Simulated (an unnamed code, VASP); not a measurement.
**CdGeAs2: VASP beside the unnamed code**

File POSCAR:

```
CdGeAs2
1.0
   -3.0798079677      3.0798079677      5.4400897575
    3.0798079677     -3.0798079677      5.4400897575
    3.0798079677      3.0798079677     -5.4400897575
Cd Ge As
2 2 4
Direct
    0.2500000000      0.7500000000      0.5000000000
    0.5000000000      0.5000000000      0.0000000000
    0.0000000000      0.0000000000      0.0000000000
    0.7500000000      0.2500000000      0.5000000000
    0.8750000000      0.3441766199      0.9691766199
    0.6558233801      0.6250000000      0.5308233801
    0.3750000000      0.9058233801      0.0308233801
    0.0941766199      0.1250000000      0.4691766199
```

File INCAR.step1:

```
SYSTEM = CdGeAs2
ALGO = Normal
EDIFF = 1E-4
ENCUT = 520
GGA = PE
ISMEAR = -1
LASPH = .TRUE.
LCHARG = .FALSE.
LREAL = .FALSE.
LWAVE = .TRUE.
NBANDS = 46
NELM = 80
PREC = Accurate
SIGMA = 0.02
```

INCAR.step2

```
SYSTEM = CdGeAs2
ALGO = Normal
EDIFF = 1E-6
ENCUT = 520
ISIF = 2
ISMEAR = -1
ISTART = 1
LASPH = .TRUE.
LCHARG = .FALSE.
LMIXTAU = .TRUE.
LREAL = .FALSE.
LWAVE = .FALSE.
METAGGA = R2SCAN
NBANDS = 46
NELM = 80
PREC = Accurate
SIGMA = 0.02
```

File KPOINTS:

```
k-points
0
G
  6 6 6
  0 0 0
```

Input for the unnamed code:

```yaml
crystal:
  lattice:
    - [-3.0798079677, 3.0798079677, 5.4400897575]
    - [3.0798079677, -3.0798079677, 5.4400897575]
    - [3.0798079677, 3.0798079677, -5.4400897575]
  atoms:
    - { symbol: Cd, position: [0.25, 0.75, 0.5] }
    - { symbol: Cd, position: [0.5, 0.5, 0.0] }
    - { symbol: Ge, position: [0.0, 0.0, 0.0] }
    - { symbol: Ge, position: [0.75, 0.25, 0.5] }
    - { symbol: As, position: [0.875, 0.3441766199, 0.9691766199] }
    - { symbol: As, position: [0.6558233801, 0.625, 0.5308233801] }
    - { symbol: As, position: [0.375, 0.9058233801, 0.0308233801] }
    - { symbol: As, position: [0.0941766199, 0.125, 0.4691766199] }
kpoints:
  mp_grid: { grid: [6, 6, 6] }
  band_path:
    path:
      - [0.0, 0.0, 0.0]
      - [0.0, 0.0, 0.5]
      - [0.25, 0.25, 0.25]
      - [0.0, 0.5, 0.0]
      - [0.5, 0.5, -0.5]
      - [0.3199717207, 0.6800282793, -0.3199717207]
      - [-0.3199717207, 0.3199717207, 0.3199717207]
      - [-0.1399434414, 0.1399434414, 0.5]
      - [0.5, 0.5, -0.1399434414]
      - [-0.031087, 0.031087, -0.030762]
    npoints: 1
hamiltonian:
  xc: r2scan
scf:
  occupations: { method: fermi_dirac, width: 0.02 }
  n_extra_bands: 6
output:
  forces: true
  stress: true
  eigenvalues: true
```

Change from the starting cell: epitaxial_xy strain +3.0%.

Alike in both runs: task single point; functional r2SCAN; k mesh 6 × 6 × 6; occupations fermi-dirac, width 0.02 eV; no spin polarisation.

|  | VASP | unnamed code |
| --- | --- | --- |
| version | VASP 6.6.1 | unnamed code |
| potentials or method | VASP PAW PBE potentials, release 64 (Cd, Ge_d, As) | plane waves, PAW |
| plane-wave cutoff (eV) | 520 | 500 |
| valence electrons in the cell | 72 | 128 |

VASP gave:

| Quantity | Value |
| --- | --- |
| pressure (GPa) | -1.3 |
| traceless stress, the component that is largest in VASP (GPa) | 1.41 |

Q: Estimate the unnamed code's values.

A: Pressure (GPa): -1.4; traceless stress, the component that is largest in VASP (GPa): 1.41.

VASP's potentials were made for PBE, not for r2SCAN. The functional is the same, so the differences come from potentials, cutoffs and numerics. VASP's potentials hold 72 valence electrons a cell and the unnamed code's 128, so a difference there can come from the potentials and not from the codes.

Cost of the runs:

|  | VASP | unnamed code |
| --- | --- | --- |
| wall time | not given | 35 s |
| run on | 1 core | 2 threads |
| processor | Intel Xeon 8259CL | AMD EPYC 7R13 (Zen 3) |
| launch command | `mpirun -np 1 vasp_std > vasp.out` | `dft run input.yaml --threads 2 --pin off --max-ram 20275MiB --backend cpu --events-out ev --progress --plain --runs-dir out` |

Each run was timed once on a host shared with other jobs, which can slow it. A time includes anything else that the run computed. The unnamed code was a development build. These times show the scale of the cost.
